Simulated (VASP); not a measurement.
Ag, 1 atom in the cell. The structure is cubic, space group Fm-3m (No. 225). The conventional cell has a = 3.541 Å, b = 3.541 Å, c = 3.541 Å, α = 90.00°, β = 90.00°, γ = 90.00°. Within 3.3 Å of Ag (site symmetry m-3m) lie 12 Ag at 2.50 Å. 

```yaml
Program: VASP 6.6.1
Task: single point
Functional: LDA
Potentials_or_basis: VASP PAW LDA potentials, release 64 (Ag)
Cutoff: 500 eV
k_mesh: 19 × 19 × 19
Occupations: fermi-dirac, width 0.08 eV
Spin: no spin polarisation
Dipole_correction: no
Further_INCAR_settings: ALGO = Normal; EDIFF = 1e-06; NBANDS = 12
```

Potentials or basis: VASP PAW LDA potentials, release 64 (Ag).

Run with:

```bash
$ cat potpaw_LDA.64/Ag/POTCAR > POTCAR
$ mpirun -np 1 vasp_std > vasp.out
```

Hardware: 1 thread of Intel Xeon 8481C, on a shared host.

**Question.** How long does it take, and how much memory?

**Answer.** Wall time 25 s on 1 thread of Intel Xeon 8481C, with other jobs on the host, peak memory 0.13 GiB. Counts: scf iterations 10, k points 220.
